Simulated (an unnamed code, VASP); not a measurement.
**One calculation of WS2, two programs**

```xyz
3
Lattice="3.1258 0.0000 0.0000 -1.5629 2.7070 0.0000 0.0000 0.0000 30.0800" Properties=species:S:1:pos:R:3 pbc="T T T"
S     1.5629    0.9023    7.0096
S     1.5629    0.9023   10.1304
W     0.0000    1.8047    8.5700
```

Alike in both runs: functional LDA; k mesh 12 × 12 × 1; occupations gaussian, width 0.03 eV; no spin polarisation.

The unnamed code relaxed the structure, and its values are those at the end. VASP's run is a single point on that final structure, the one shown.

|  | VASP | unnamed code |
| --- | --- | --- |
| version | VASP 6.6.1 | unnamed code |
| potentials or method | VASP PAW LDA potentials, release 64 (S, W_sv), cutoff 400 eV | scalar-relativistic, plane waves, PAW |
| valence electrons in the cell | 26 | 26 |

The unnamed code gave:

```
gap on the k mesh at the Fermi level (eV) : 1.99
least direct gap on the mesh (eV)         : 1.99
rms of the force components (eV/Å)        : 0.001
```

**Question.** Which values does VASP return?

**Answer.** gap on the k mesh at the Fermi level (eV): 2.00; least direct gap on the mesh (eV): 2.00; rms of the force components (eV/Å): 0.023.

LDA's correlation is that of Perdew and Zunger in VASP and of Perdew and Wang (1992) in the unnamed code. The unnamed code's warnings: slab cell height set, structure snapped to symmetry.

Spin-orbit coupling is off throughout.

Cost of the runs:

|  | unnamed code | VASP |
| --- | --- | --- |
| wall time | 15 s | not given |
| run on | 4 threads | 1 core |
| processor | Intel Xeon Platinum 8488C (Sapphire Rapids) | Intel Xeon 8259CL |
| launch command | `dft run input.yaml --threads 4 --pin off --max-ram 10240MiB --backend cpu --events-out ev --progress --plain --runs-dir out` | `mpirun -np 1 vasp_std > vasp.out` |

Each time is that of a single run on a host shared with other jobs, which can slow it. The unnamed code's time covers its whole relaxation, of 5 steps. The unnamed code was a development build. These times show the scale of the cost.
